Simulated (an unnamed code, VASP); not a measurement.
# Pb: VASP beside the unnamed code

File INCAR:

```
PREC     = Accurate       # precision mode
ENCUT    = 520            # plane-wave cutoff, eV
EDIFF    = 1E-6           # SCF threshold, eV
ISMEAR   = -1             # smearing method
SIGMA    = 0.1            # smearing width, eV
LREAL    = F              # projectors in reciprocal space
LASPH    = T              # aspherical terms in the spheres
NELM     = 60             # most SCF steps
ALGO     = Normal         # electronic algorithm
ISIF     = 2              # what is computed and relaxed
LWAVE    = F              # write WAVECAR
LCHARG   = F              # write CHGCAR
GGA      = PS             # functional
NBANDS   = 21             # bands
```

Contents of KPOINTS:

```
Automatic mesh
0
Gamma
  12 12 6
```

Contents of POSCAR:

```
Pb
1.0
    3.4762248784      0.0000000000      0.0000000000
   -1.7381124392      3.0104990539      0.0000000000
    0.0000000000      0.0000000000      5.7013880614
Pb
2
Direct
    0.3333333333      0.6666666667      0.2500000000
    0.6666666667      0.3333333333      0.7500000000
```

Input for the unnamed code:

```yaml
crystal:
  lattice:
    - [3.4762248784, 0.0, 0.0]
    - [-1.7381124392, 3.0104990539, 0.0]
    - [0.0, 0.0, 5.7013880614]
  atoms:
    - { symbol: Pb, position: [0.3333333333, 0.6666666667, 0.25] }
    - { symbol: Pb, position: [0.6666666667, 0.3333333333, 0.75] }
hamiltonian:
  xc: pbesol
  pseudopotentials:
    kind: paw
    paw:
      Pb: "pseudopotentials/Pb.paw"
basis:
  ecutwfc: 420
  fft_grid_basis: typed
kpoints:
  mp_grid: { grid: [12, 12, 6], shift: [0, 0, 0] }
magnetization:
  spin_polarized: false
scf:
  occupations: { method: fermi_dirac, width: 0.1 }
  lower_state_search: "off"
output:
  stress: true
```

Alike in both runs: task single point; functional PBEsol; k mesh 12 × 12 × 6; occupations fermi-dirac, width 0.1 eV; no spin polarisation.

|  | VASP | unnamed code |
| --- | --- | --- |
| version | VASP 6.6.1 | unnamed code |
| potentials or method | VASP PAW PBE potentials, release 64 (Pb_d) | plane waves (420 eV) with PAW, scalar-relativistic |
| plane-wave cutoff (eV) | 520 | 420 |
| valence electrons in the cell | 28 | 28 |

The unnamed code gave:

```
pressure (GPa)                                                : 0.0
traceless stress, the component that is largest in VASP (GPa) : 0.17
```

Task: Estimate VASP's values.

Result: Pressure (GPa): -0.1; traceless stress, the component that is largest in VASP (GPa): 0.17.

VASP's potentials were made for PBE, not for PBEsol, and the unnamed code warns of the same on its side.

Neither program's run includes spin-orbit coupling.
